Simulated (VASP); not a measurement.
CoO, 2 atoms in the cell. The structure is trigonal, space group R3m (No. 160). The conventional cell has a = 3.183 Å, b = 3.183 Å, c = 7.648 Å, α = 90.00°, β = 90.00°, γ = 120.00°. Within 2.5 Å of Co (site symmetry 3m) lie 4 O at 1.90 to 1.95 Å. Within 2.5 Å of O (site symmetry 3m) lie 4 Co at 1.90 to 1.95 Å. 

* Program: VASP 6.6.1
* Task: single point
* Functional: r2SCAN
* Potentials or basis: VASP PAW PBE potentials, release 64 (Co_sv, O)
* Cutoff: 770 eV
* k mesh: 10 × 10 × 10
* Occupations: fermi-dirac, width 0.05 eV
* Spin: collinear spin, ferromagnetic start
* Starting moments: [2.0, 0.0] μB
* Dipole correction: no
* Further INCAR settings: ALGO = Normal; EDIFF = 1e-06; NBANDS = 22

Potentials or basis: VASP PAW PBE potentials, release 64 (Co_sv, O).

Launch:

```console
$ cat potpaw_PBE.64/Co_sv/POTCAR potpaw_PBE.64/O/POTCAR > POTCAR
$ cp INCAR.step1 INCAR
$ mpirun -np 1 vasp_std > vasp.out
$ cp INCAR.step2 INCAR
$ mpirun -np 1 vasp_std > vasp.out
```

Hardware: 1 thread of Intel(R) Xeon(R) Platinum 8488C (Sapphire Rapids), with other jobs on the host.

Task: How long does it take, and how much memory?

Result: It took 8.1 min on 1 thread of Intel(R) Xeon(R) Platinum 8488C (Sapphire Rapids), on a shared host, peak memory 0.29 GiB. Counts: k points 116.
